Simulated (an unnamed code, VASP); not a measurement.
This is a calculation of Te for VASP 6.6.1.

The input INCAR:

```
SYSTEM = Te
PREC     = Accurate       ! precision mode
ENCUT    = 520            ! plane-wave cutoff, eV
EDIFF    = 1E-6           ! SCF threshold, eV
ISMEAR   = -1             ! smearing method
SIGMA    = 0.05           ! smearing width, eV
LREAL    = .FALSE.        ! projectors in reciprocal space
LASPH    = .TRUE.         ! aspherical terms in the spheres
NELM     = 60             ! most SCF steps
ALGO     = Normal         ! electronic algorithm
ISIF     = 2              ! what is computed and relaxed
LWAVE    = .FALSE.        ! write WAVECAR
LCHARG   = .TRUE.         ! write CHGCAR
GGA      = PE             ! functional
LELF     = .TRUE.         ! ELF
LVHAR    = .TRUE.       
NBANDS   = 20             ! bands
```

The input KPOINTS:

```
Automatic mesh
0
G
  9 6 3
  0 0 0
```

The input POSCAR:

```
Te
1.0
    3.1097564944      0.0000000000      0.0000000000
    0.0000000000      4.7110754436      0.0000000000
    0.0000000000      0.0000000000      8.9253050554
Te
4
Direct
    0.5000000000      0.0125320000      0.5091860000
    0.5000000000      0.9874680000      0.0091860000
    0.5000000000      0.4547290000      0.2608140000
    0.5000000000      0.5452710000      0.7608140000
```

Potentials or basis: VASP PAW PBE potentials, release 64 (Te).

Run with:

```console
$ cat potpaw_PBE.64/Te/POTCAR > POTCAR
$ mpirun -np 1 vasp_std > vasp.out
```

**Question.** Translate it to the unnamed code. Potentials there: unnamed-code PAW.

**Answer.** As run (the cutoff follows the program's own potentials):

The input input.yaml:

```yaml
crystal:
  lattice:
    - [3.1097564944, 0.0, 0.0]
    - [0.0, 4.7110754436, 0.0]
    - [0.0, 0.0, 8.9253050554]
  atoms:
    - { symbol: Te, position: [0.5, 0.012532, 0.509186] }
    - { symbol: Te, position: [0.5, 0.987468, 0.009186] }
    - { symbol: Te, position: [0.5, 0.454729, 0.260814] }
    - { symbol: Te, position: [0.5, 0.545271, 0.760814] }
hamiltonian:
  xc: pbe
  pseudopotentials: { kind: paw }
kpoints:
  mp_grid: { grid: [9, 6, 3] }
scf:
  occupations: { method: fermi_dirac, width: 0.05 }
output:
  forces: true
  stress: true
  eigenvalues: true
```

Potentials or basis: unnamed-code PAW.

Launch:

```sh
$ dft run input.yaml --threads 2 --pin off --max-ram 5120MiB --backend cpu --events-out ev --progress --plain --runs-dir out
```

Both were run:

|  | VASP | unnamed code | unnamed code less VASP |
| --- | --- | --- | --- |
| gap on the k mesh at the Fermi level (eV) | none | none | - |
| pressure (GPa) | 1.1 | 1.1 | +0.03 |
| traceless stress, the component that is largest in VASP (GPa) | 0.56 | 0.57 | +0.009 |
| rms of the force components (eV/Å) | 0.046 | 0.046 | +0.0002 |

Atom by atom the forces differ by 0.001 eV/Å (rms over components). A gap of «none» marks a metal or a gap that the smearing closes. VASP's potentials hold 24 valence electrons a cell and the unnamed code's 64, so a difference there can come from the potentials and not from the codes.

Neither program's run includes spin-orbit coupling.

Run times:

|  | VASP | unnamed code |
| --- | --- | --- |
| wall time | not given | 7.8 s |
| run on | 1 core | 2 threads |
| processor | Intel Xeon 8259CL | Arm Neoverse V1 |
| launch command | `mpirun -np 1 vasp_std > vasp.out` | `dft run input.yaml --threads 2 --pin off --max-ram 5120MiB --backend cpu --events-out ev --progress --plain --runs-dir out` |

Each run was timed once on a host shared with other jobs, which can slow it. A time includes anything else that the run computed. The unnamed code was a development build. These times show the scale of the cost.
